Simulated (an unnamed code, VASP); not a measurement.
## Si4O7: VASP beside the unnamed code

File INCAR:

```
SYSTEM = Si4O7
PREC     = Accurate       ! precision mode
ENCUT    = 520            ! plane-wave cutoff, eV
EDIFF    = 1E-6           ! SCF threshold, eV
ISMEAR   = 0              ! smearing method
SIGMA    = 0.05           ! smearing width, eV
LREAL    = .False.        ! projectors in reciprocal space
LASPH    = .True.         ! aspherical terms in the spheres
NELM     = 120            ! most SCF steps
ALGO     = Normal         ! electronic algorithm
ISIF     = 2              ! what is computed and relaxed
LWAVE    = .False.        ! write WAVECAR
LCHARG   = .True.         ! write CHGCAR
GGA      = PS             ! functional
LELF     = .True.         ! ELF
LVHAR    = .True.       
NBANDS   = 40             ! bands
GGA_COMPAT= .False.
```

The input KPOINTS:

```
regular mesh
0
Gamma
  4 4 4
  0 0 0
```

POSCAR

```
Si4O7
1.0
    5.0280710683      0.0000000000      0.0000000000
    0.0000000000      5.0280710683      0.0000000000
    0.0000000000      0.0000000000      7.0088699743
Si O
4 7
Direct
    0.2980688188      0.2980688188      0.0000000000
    0.2019311812      0.7980688188      0.2500000000
    0.7019311812      0.7019311812      0.5000000000
    0.7980688188      0.2019311812      0.7500000000
    0.3980464015      0.7395636083      0.4283767439
    0.7604363917      0.8980464015      0.6783767439
    0.6019535985      0.2604363917      0.9283767439
    0.7395636083      0.3980464015      0.5716232561
    0.8980464015      0.7604363917      0.3216232561
    0.2183612891      0.2159709779      0.2868156369
    0.1019535985      0.2395636083      0.8216232561
```

Input for the unnamed code:

```yaml
crystal:
  lattice:
    - [5.0280710683, 0.0, 0.0]
    - [0.0, 5.0280710683, 0.0]
    - [0.0, 0.0, 7.0088699743]
  atoms:
    - { symbol: Si, position: [0.2980688188, 0.2980688188, 0.0] }
    - { symbol: Si, position: [0.2019311812, 0.7980688188, 0.25] }
    - { symbol: Si, position: [0.7019311812, 0.7019311812, 0.5] }
    - { symbol: Si, position: [0.7980688188, 0.2019311812, 0.75] }
    - { symbol: O, position: [0.3980464015, 0.7395636083, 0.4283767439] }
    - { symbol: O, position: [0.7604363917, 0.8980464015, 0.6783767439] }
    - { symbol: O, position: [0.6019535985, 0.2604363917, 0.9283767439] }
    - { symbol: O, position: [0.7395636083, 0.3980464015, 0.5716232561] }
    - { symbol: O, position: [0.8980464015, 0.7604363917, 0.3216232561] }
    - { symbol: O, position: [0.2183612891, 0.2159709779, 0.2868156369] }
    - { symbol: O, position: [0.1019535985, 0.2395636083, 0.8216232561] }
basis:
  ecutwfc: 420
kpoints:
  mp_grid: { grid: [4, 4, 4] }
hamiltonian:
  xc: pbesol
  pseudopotentials: { kind: paw, paw: { folder: soft_1 } }
scf:
  occupations: { method: gaussian, width: 0.05 }
output:
  forces: true
  stress: true
  eigenvalues: true
  write_density: true
  write_potential: true
  elf: true
  volumetric_format: npy
```

Change from the starting cell: O vacancy; atom 10 moved 0.875 of the way to it and +0.900 Å across, host rigid.

Alike in both runs: task single point; functional PBEsol; k mesh 4 × 4 × 4; occupations gaussian, width 0.05 eV; no spin polarisation.

```csv
,VASP,unnamed code
version,VASP 6.6.1,unnamed code
potentials or method,"VASP PAW PBE potentials, release 64 (Si, O)","scalar-relativistic, plane waves, PAW"
plane-wave cutoff (eV),520,420
valence electrons in the cell,58,58
```

VASP gave:

| Item | Value |
| --- | --- |
| gap on the k mesh at the Fermi level (eV) | 1.66 |
| least direct gap on the mesh (eV) | 1.69 |
| pressure (GPa) | -5.4 |
| traceless stress, the component that is largest in VASP (GPa) | 6.81 |
| rms of the force components (eV/Å) | 1.444 |

Task: Estimate the unnamed code's values.

Result: gap on the k mesh at the Fermi level (eV): 1.66; least direct gap on the mesh (eV): 1.69; pressure (GPa): -5.8; traceless stress, the component that is largest in VASP (GPa): 6.65; rms of the force components (eV/Å): 1.440.

VASP's potentials were made for PBE, not for PBEsol, and the unnamed code warns of the same on its side. Atom by atom the forces differ by 0.024 eV/Å (rms over components).

How long it took:

- unnamed code: 12 s of wall time on 4 threads of an Arm Neoverse V1, started by `dft run input.yaml --threads 4 --pin off --max-ram 8192MiB --backend cpu --events-out ev --progress --plain --runs-dir out`.

Each run was timed once on a shared host, so it is rough. A time includes anything else that the run computed. The unnamed code was a development build. These times show the scale of the cost.
